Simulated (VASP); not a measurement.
# KPt (P-6m2) in VASP: notebook

KPt is run at these levels: LDA; tasks: single point.

Program: VASP 6.6.1. These are calculated values, not measurements. Logs are shortened: lines on timing, memory, paths and dates and some standing lists are left out, and cuts for length are marked.

**1. The cell of the first run**

Symmetry: P-6m2, No. 187, hexagonal system. The conventional cell has a = 2.897 Å, b = 2.897 Å, c = 5.161 Å, α = 90.00°, β = 90.00°, γ = 120.00°. Within 3.8 Å of K (site symmetry -6m2) lie 6 K at 2.90 Å and 6 Pt at 3.08 Å. Within 3.8 Å of Pt (site symmetry -6m2) lie 6 Pt at 2.90 Å and 6 K at 3.08 Å.

**2. Single point, LDA**

The input, INCAR:

```
ALGO = Normal
EDIFF = 1E-6
ENCUT = 500
GGA_COMPAT = F
ISIF = 2
ISMEAR = 1
LASPH = T
LCHARG = F
LREAL = F
LWAVE = F
NBANDS = 16
NELM = 120
PREC = Accurate
SIGMA = 0.05
```

The input, KPOINTS:

```
k-points
0
Gamma
  11 11 6
```

The input, POSCAR:

```
KPt
1.0
    2.8972859233      0.0000000000      0.0000000000
   -1.4486434444      2.5091234676      0.0000000000
    0.0000000000      0.0000000000      5.1610988136
K Pt
1 1
Direct
    0.3333333333      0.6666666667      0.5000000000
    0.0000000000      0.0000000000      0.0000000000
```

Potentials or basis: VASP PAW LDA potentials, release 64 (K_sv, Pt).

The run is started by

```
cat potpaw_LDA.64/K_sv/POTCAR potpaw_LDA.64/Pt/POTCAR > POTCAR
mpirun -np 1 vasp_std > vasp.out
```

OUTCAR:

```text
EDIFF = 1E-6
   ENCUT = 500
   ISIF = 2
   ISMEAR = 1
   LASPH = T
   LREAL = F
   NELM = 120
   PREC = Accurate

 ion  position               nearest neighbor table
   1  0.333  0.667  0.500-   2 3.08   2 3.08   2 3.08   2 3.08   2 3.08   2 3.08
   2  0.000  0.000  0.000-   1 3.08   1 3.08   1 3.08   1 3.08   1 3.08   1 3.08

  LATTYP: Found a hexagonal cell.
 ALAT       =     2.8972859233
 C/A-ratio  =     1.7813563971

  Lattice vectors:

 A1 = (   2.8972859233,   0.0000000000,   0.0000000000)
 A2 = (  -1.4486434444,   2.5091234676,   0.0000000000)
 A3 = (   0.0000000000,   0.0000000000,   5.1610988136)

Analysis of symmetry for initial positions (statically):
=====================================================================
 Subroutine PRICEL returns:
 Original cell was already a primitive cell.

 Routine SETGRP: Setting up the symmetry group for a
 hexagonal supercell.

 Subroutine GETGRP returns: Found 12 space group operations
 (whereof 12 operations were pure point group operations)
 out of a pool of 24 trial point group operations.

The static configuration has the point symmetry D_3h.

Analysis of symmetry for dynamics (positions and initial velocities):
=====================================================================
 Subroutine PRICEL returns:
 Original cell was already a primitive cell.

 Routine SETGRP: Setting up the symmetry group for a
 hexagonal supercell.

 Subroutine GETGRP returns: Found 12 space group operations
 (whereof 12 operations were pure point group operations)
 out of a pool of 24 trial point group operations.

The dynamic configuration has the point symmetry D_3h.

 Subroutine INISYM returns: Found 12 space group operations
 (whereof 12 operations are pure point group operations),
 and found     1 'primitive' translations

----------------------------------------------------------------------------------------

                                     Primitive cell

  volume of cell :      37.5194

  direct lattice vectors                    reciprocal lattice vectors
     2.897285923  0.000000000  0.000000000     0.345150609  0.199272843  0.000000000
    -1.448643444  2.509123468  0.000000000     0.000000000  0.398545553  0.000000000
     0.000000000  0.000000000  5.161098814     0.000000000  0.000000000  0.193757189

  length of vectors
     2.897285923  2.897286386  5.161098814     0.398545617  0.398545553  0.193757189

  position of ions in fractional coordinates (direct lattice)
     0.333333333  0.666666667  0.500000000
     0.000000000  0.000000000  0.000000000

  ion indices of the primitive-cell ions
   primitive index   ion index
                 1           1
                 2           2

----------------------------------------------------------------------------------------

 KPOINTS: k-points

Automatic generation of k-mesh.
 Grid dimensions read from file:
 generate k-points for:   11   11    6

 Generating k-lattice:

  Cartesian coordinates                     Fractional coordinates (reciprocal lattice)
     0.031377328  0.018115713  0.000000000     0.090909091  0.000000000  0.000000000
     0.000000000  0.036231414  0.000000000     0.000000000  0.090909091  0.000000000
     0.000000000  0.000000000  0.032292865     0.000000000  0.000000000  0.166666667

  Length of vectors
     0.036231420  0.036231414  0.032292865

  Shift w.r.t. Gamma in fractional coordinates (k-lattice)
     0.000000000  0.000000000  0.000000000

 Subroutine IBZKPT returns following result:
 ===========================================

 Found     64 irreducible k-points:

 Following reciprocal coordinates:
            Coordinates               Weight
  0.000000  0.000000  0.000000      1.000000
  0.090909 -0.000000  0.000000      6.000000
  0.181818 -0.000000  0.000000      6.000000
  0.272727  0.000000  0.000000      6.000000
  0.363636  0.000000  0.000000      6.000000
  0.454545  0.000000  0.000000      6.000000
[... 16 lines left out ...]
  0.090909  0.090909  0.166667     12.000000
  0.181818  0.090909  0.166667     24.000000
 [... further k-points ...]
   k-points           NKPTS =     64   k-points in BZ     NKDIM =     64   number of bands    NBANDS=     16
   number of dos      NEDOS =    301   number of ions     NIONS =      2
   total plane-waves  NPLWV =  23040
   dimension x,y,z NGX =    24 NGY =   24 NGZ =   40
   dimension x,y,z NGXF=    48 NGYF=   48 NGZF=   80
   ions per type =               1   1
   NGX,Y,Z   is equivalent  to a cutoff of  13.77, 13.77, 12.88 a.u.
   NGXF,Y,Z  is equivalent  to a cutoff of  27.54, 27.54, 25.77 a.u.
 SYSTEM =  unknown system
   PREC   = accura    normal or accurate (medium, high low for compatibility)
   ISTART =      0    job   : 0-new  1-cont  2-samecut
   ICHARG =      2    charge: 1-file 2-atom 10-const
   ISPIN  =      1    spin polarized calculation?
   LNONCOLLINEAR =      F non collinear calculations
   LSORBIT =      F    spin-orbit coupling
   LASPH  =      T    aspherical Exc in radial PAW
   ENCUT  =  500.0 eV  36.75 Ry    6.06 a.u.   5.28  5.28  9.41*2*pi/ulx,y,z
   NELM   =    120;   NELMIN=  2; NELMDL= -5     # of ELM steps
   EDIFF  = 0.1E-05   stopping-criterion for ELM
   LREAL  =      F    real-space projection
   EDIFFG = 0.1E-04   stopping-criterion for IOM
   NSW    =      0    number of steps for IOM
   IBRION =     -1    ionic relax: 0-MD 1-quasi-New 2-CG
   NFREE  =      0    steps in history (QN), initial steepest desc. (CG)
   ISIF   =      2    stress and relaxation
   ISYM   =      2    0-nonsym 1-usesym 2-fastsym
   POTIM  = 0.5000    time-step for ionic-motion
   TEBEG  =    0.0;   TEEND  =   0.0 temperature during run
   PSTRESS=    0.0 pullay stress
   NELECT =      19.0000    total number of electrons
   NUPDOWN=      -1.0000    fix difference up-down
   EMIN   =  10.00;   EMAX   =-10.00  energy-range for DOS
   EFERMI =   0.00;   METHOD = LEGACY
   ISMEAR =     1;   SIGMA  =   0.05  broadening in eV -4-tet -1-fermi 0-gaus
   EFERMI_NEDOS =   21; number of points for ismear=-14 and -15
   IALGO  =     38    algorithm
   IMIX   =      4    mixing-type and parameters
     AMIX     =   0.40;   BMIX     =  1.00
     AMIX_MAG =   1.60;   BMIX_MAG =  1.00
  volume/ion in A,a.u.               =      18.76       126.60
  Fermi-wavevector in a.u.,A,eV,Ry     =   1.304891  2.465886 23.167185  1.702740
  Thomas-Fermi vector in A             =   2.435796
   LORBIT       =      0    0 simple, 1 ext, 2 COOP (PROOUT), +10 PAW based schemes
   GGA     = CA    functional components
   LHFCALC =     F    Hartree Fock is set to
   AEXX    =    0.0000 exact exchange contribution
   IVDW    =     0    specifies the selected vdW correction
   LEPSILON=     F    determine dielectric tensor
   LRPA    =     F    only Hartree local field effects (RPA)
 non-spin polarized calculation
 Methfessel and Paxton  Order N= 1 SIGMA  =   0.05
  energy-cutoff  :      500.00
  volume of cell :       37.52
 maximum number of plane-waves:       968
 NGX is ok and might be reduce to    24

 number of electron      19.0000000 magnetization

 Free energy of the ion-electron system (eV)
  ---------------------------------------------------
  ext. energy  EPLUGINS =         0.00000000
  ---------------------------------------------------
  free energy    TOTEN  =        -8.29299873 eV

  energy without entropy =       -8.29278947  energy(sigma->0) =       -8.29292898

 E-fermi :   6.3034     XC(G=0): -11.5374

 val. band max:        6.2530267060   @ k =   0.4545   0.0000   0.0000
 cond. band min:       6.3137688837   @ k =   0.0909  -0.0000   0.3333
 fundamental gap:      0.0607421777
 Fermi energy:         6.3033575203

 k-point     1 :       0.0000    0.0000    0.0000
  band No.  band energies     occupation
      1     -25.8606      2.00000
      2      -9.3745      2.00000
      3      -8.0167      2.00000
      4      -8.0167      2.00000
      5      -0.8454      2.00000
      6       2.5430      2.00000
[... 8 lines left out ...]
     15      15.6718      0.00000
     16      15.6718      0.00000

 k-point     2 :       0.0909   -0.0000    0.0000
  band No.  band energies     occupation
      1     -25.8098      2.00000
      2      -9.3270      2.00000
      3      -8.2869      2.00000
      4      -8.0695      2.00000
      5      -0.5587      2.00000
      6       2.6735      2.00000
[... 8 lines left out ...]
     15      15.5104      0.00000
     16      15.5842      0.00000

 k-point     3 :       0.1818   -0.0000    0.0000
  band No.  band energies     occupation
      1     -25.6701      2.00000
      2      -9.1966      2.00000
      3      -8.9648      2.00000
      4      -8.2079      2.00000
      5       0.2219      2.00000
      6       2.9201      2.00000
[... 8 lines left out ...]
     15      15.3607      0.00000
     16      15.4446      0.00000

 k-point     4 :       0.2727    0.0000    0.0000
  band No.  band energies     occupation
      1     -25.4788      2.00000
      2      -9.7772      2.00000
      3      -9.0185      2.00000
      4      -8.3823      2.00000
      5       1.0876      2.00000
      6       3.0567      2.00000
[... 8 lines left out ...]
     15      15.0894      0.00000
     16      15.8556      0.00000
[... 324 lines left out ...]
 k-point    22 :       0.4545    0.0000    0.1667
  band No.  band energies     occupation
      1     -25.1789      2.00000
      2     -10.8623      2.00000
      3      -8.7385      2.00000
      4      -8.6268      2.00000
      5       1.2010      2.00000
      6       2.4742      2.00000
[... 8 lines left out ...]
     15      15.3881      0.00000
     16      16.0453      0.00000

 k-point    23 :       0.0909    0.0909    0.1667
  band No.  band energies     occupation
      1     -25.7135      2.00000
      2      -9.2689      2.00000
      3      -8.7376      2.00000
      4      -8.1854      2.00000
      5       0.1238      2.00000
      6       2.9702      2.00000
[... 8 lines left out ...]
     15      14.8111      0.00000
     16      15.3085      0.00000

 k-point    24 :       0.1818    0.0909    0.1667
  band No.  band energies     occupation
      1     -25.5479      2.00000
      2      -9.4363      2.00000
      3      -9.1023      2.00000
      4      -8.3890      2.00000
      5       1.0123      2.00000
      6       2.9078      2.00000
[... 8 lines left out ...]
     15      14.3883      0.00000
     16      15.0493      0.00000

 [... further k-points ...]
[... 5 lines left out ...]
  --------------------------------------------------------------------------------------
  -------------------------------------------------------------------------------------
  Total       -0.2909731     -0.2909731      0.5945941      0.0000001      0.0000000      0.0000000
  in kB      -12.4253274    -12.4253299     25.3907566      0.0000024      0.0000000      0.0000000
  external PRESSURE =       0.1800331 kB  Pullay stress =       0.0000000 kB

 VOLUME and BASIS-vectors are now :
 -----------------------------------------------------------------------------
  energy-cutoff  :      500.00
  volume of cell :       37.52
      direct lattice vectors                 reciprocal lattice vectors
     2.897285923  0.000000000  0.000000000     0.345150609  0.199272843  0.000000000
    -1.448643444  2.509123468  0.000000000     0.000000000  0.398545553  0.000000000
     0.000000000  0.000000000  5.161098814     0.000000000  0.000000000  0.193757189

 POSITION                                       TOTAL-FORCE (eV/Angst)
 -----------------------------------------------------------------------------------
     -0.00000      1.67275      2.58055         0.000000     -0.000000      0.000000
      0.00000      0.00000      0.00000        -0.000000      0.000000      0.000000
 -----------------------------------------------------------------------------------
    total drift:                                0.000000     -0.000000     -0.000000

  FREE ENERGIE OF THE ION-ELECTRON SYSTEM (eV)
  ---------------------------------------------------
  free  energy   TOTEN  =        -8.2929987304 eV

  energy  without entropy=       -8.2927894734  energy(sigma->0) =       -8.29292898
```

Wall time 19 s (1 thread of Intel Xeon 8481C, shared host); peak memory 0.17 GiB.

What came out:

* Free energy: -8.2930 eV
* Pressure: 0.0 GPa
* Band gap on the k mesh: zero (an odd number of electrons rules out a gap without spin polarisation)

Levels at points of the mesh, in eV from the Fermi level:
```csv
k point,band 8,band 9,band 10,band 11,band 12,band 13
"(0.00, 0.00, 0.00)",-2.78,-1.13,-1.13,1.83,1.86,5.60
"(0.00, 0.00, 0.50)",-2.70,-1.45,-1.13,-1.13,2.58,5.77
```

Caveat: spin-orbit coupling is left out, which moves the levels of the heavy elements.

**3. Single point, LDA**

This run uses another cell than the first one, of 21.89 Å³/atom.

The input, INCAR:

```
SYSTEM = KPt
PREC = Accurate
ENCUT = 500
EDIFF = 1E-6
ISMEAR = 1
SIGMA = 0.05
LREAL = .FALSE.
LASPH = .TRUE.
NELM = 120
ALGO = Normal
ISIF = 2
LWAVE = .FALSE.
LCHARG = .TRUE.
GGA = CA
LELF = .TRUE.
LVHAR = .TRUE.
NBANDS = 16
GGA_COMPAT = .FALSE.
```

The input, KPOINTS:

```
Automatic mesh
0
G
  11 11 6
  0 0 0
```

The input, POSCAR:

```
KPt
1.0
    3.0500499582      0.0000000000      0.0000000000
   -1.5250254873      2.6414210161      0.0000000000
    0.0000000000      0.0000000000      5.4332260043
K Pt
1 1
Direct
    0.3333333333      0.6666666667      0.5000000000
    0.0000000000      0.0000000000      0.0000000000
```

Potentials or basis: VASP PAW LDA potentials, release 64 (K_sv, Pt).

The run is started by

```
cat potpaw_LDA.64/K_sv/POTCAR potpaw_LDA.64/Pt/POTCAR > POTCAR
mpirun -np 1 vasp_std > vasp.out
```

Run time: 27 s. Hardware: 1 thread of Intel Xeon 8481C, shared host; peak memory 0.17 GiB.

Results (log left out):

| Item | Value |
| --- | --- |
| Free energy | -8.1010 eV |
| Pressure | -8.7 GPa |
| Band gap on the k mesh | zero (an odd number of electrons rules out a gap without spin polarisation) |

Stress tensor (GPa, compression positive):
```
-8.97  0.00  0.00
 0.00 -8.97  0.00
 0.00  0.00 -8.06
```

Levels at points of the mesh, in eV from the Fermi level:
```
           k point  band 8  band 9  band 10  band 11  band 12  band 13
(0.00, 0.00, 0.00)   -2.17   -0.89    -0.89     1.63     1.73     5.65
(0.00, 0.00, 0.50)   -2.18   -1.46    -0.89    -0.89     2.86     5.78
```

Caveat: the cell stands under tension; spin-orbit coupling is left out, which moves the levels of the heavy elements.

The gap in the log of VASP goes by the Fermi energy; the results here count the filled bands.